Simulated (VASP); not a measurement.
Crystal: Nb.

```
Nb
1.0
     4.09455    0.00000    0.00000
     0.00000    6.78804    0.00000
     0.00000    0.00000    3.05303
Nb
4
Direct
  0.02050 0.25000 0.63480
  0.97950 0.75000 0.36520
  0.47950 0.75000 0.13480
  0.52050 0.25000 0.86520
```

| Property | Result |
| --- | --- |
| Program | VASP 6.6.1 |
| Task | relaxation of cell and atoms |
| Functional | PBE |
| Potentials or basis | VASP PAW PBE potentials, release 64 (Nb_sv) |
| Cutoff | 590 eV |
| k mesh | 4 × 4 × 6 |
| Occupations | gaussian, width 0.1 eV |
| Spin | no spin polarisation |

At the start: pressure 17.8 GPa; volume 21.21 Å³/atom.

**Question.** How do energy, volume and symmetry change on relaxing?

**Answer.** Over 36 steps the energy falls by 1820.6 meV/atom and the volume is 18.30 Å³/atom (-13.7 %); space group Pnma (No. 62, to 0.1 Å) before and after.

The path:
```csv
step,energy change (eV),largest force (eV/Å),pressure (GPa),volume (Å³)
1,0.0000,3.1867,17.79,84.86
2,-1.9736,0.2370,-25.25,108.68
3,-3.1947,0.3963,-17.28,97.28
4,-5.2629,0.7433,8.65,72.62
5,-5.3680,0.5572,1.48,75.87
6,-5.3673,0.5361,0.70,76.29
7,-5.4953,0.7199,-0.40,76.23
8,-5.5298,0.8945,-0.60,76.09
9,-5.6264,0.9060,-0.38,75.72
10,-5.8603,0.8661,0.89,74.56
11,-6.3675,1.2774,5.65,72.04
12,-5.3663,1.0827,28.33,66.24
13,-6.5590,1.0139,10.87,70.52
14,-6.5610,0.5941,14.74,69.52
15,-6.5812,0.8312,13.14,69.94
16,-6.6292,0.7001,12.52,70.16
17,-6.7181,0.3206,10.76,70.81
18,-6.6425,0.6114,7.70,72.11
19,-6.7289,0.2425,9.82,71.18
20,-6.7856,0.2370,8.25,71.67
21,-6.9163,0.2422,3.85,73.14
22,-7.0186,0.3357,-3.67,76.10
23,-7.0586,0.3300,-3.29,75.78
24,-7.1531,0.3052,-1.87,74.79
25,-7.2423,0.1645,2.12,72.65
26,-7.2460,0.1405,3.60,71.90
27,-7.2685,0.1056,0.28,73.16
28,-7.2686,0.1073,0.42,73.10
29,-7.2715,0.1063,0.14,73.23
30,-7.2754,0.1037,-0.59,73.59
31,-7.2774,0.0931,0.30,73.21
32,-7.2774,0.0910,0.45,73.15
33,-7.2796,0.0698,0.25,73.23
34,-7.2814,0.0476,-0.11,73.38
35,-7.2823,0.0403,0.10,73.28
36,-7.2825,0.0368,0.22,73.21
```

Final structure:
```xyz
4
Lattice="5.3311 0.0000 0.0000 0.0000 4.8805 0.0000 0.0000 0.0000 2.8139" Properties=species:S:1:pos:R:3 pbc="T T T"
Nb    0.7073    1.2201    1.8076
Nb    4.6239    3.6603    1.0063
Nb    1.9583    3.6603    0.4007
Nb    3.3728    1.2201    2.4132
```

Caveat: the k points lie up to 0.37 Å⁻¹ apart in the final cell, too coarse for converged energies and pressures of a metal; a cell axis changed by over 15 % at a fixed basis, so the end point is rough.

Cost: the PBE cell relaxation behind this (4 atoms in its input) took 6.6 min on 8 MPI ranks of AMD EPYC 7R43 (Zen 3). The command was `mpirun -np 8 vasp_std > vasp.out`. The host was shared, so the time is rough.
